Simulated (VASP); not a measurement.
A run of VASP 6.6.1 is set up as follows.

INCAR

```
ALGO = Normal
EDIFF = 1E-6
ENCUT = 520
GGA = PE
ISIF = 2
ISMEAR = 0
LASPH = True
LCHARG = False
LREAL = False
LWAVE = False
NBANDS = 16
NELM = 100
PREC = Accurate
SIGMA = 0.1
```

Contents of KPOINTS:

```
k-points
0
Gamma
  6 6 6
```

File POSCAR:

```
CaF
1.0
    1.7233665300      0.9949861300      2.8394008200
   -1.7233665300      0.9949861300      2.8394008200
    0.0000000000     -1.9899722600      2.8394008200
Ca F
1 1
Direct
    0.5000000000      0.5000000000      0.5000000000
    0.0000000000      0.0000000000      0.0000000000
```

Potentials or basis: VASP PAW PBE potentials, release 64 (Ca_sv, F).

Launch:

```sh
$ cat potpaw_PBE.64/Ca_sv/POTCAR potpaw_PBE.64/F/POTCAR > POTCAR
$ mpirun -np 1 vasp_std > vasp.out
```

(1) Estimate the pressure.

(2) Estimate the band gap on the k mesh.

## Answers

(1) 11.9 GPa.

(2) zero (an odd number of electrons rules out a gap without spin polarisation).

Caveat: the k points lie up to 0.37 Å⁻¹ apart, too coarse for converged energies and pressures of a metal; an odd number of electrons without spin polarisation forces a metal; a magnetic or distorted state may lie lower.

The PBE single point behind this (2 atoms in its input) took 9.2 s (wall time) on one MPI rank of Intel Xeon 8481C. The host was shared with other jobs, which can slow a run.
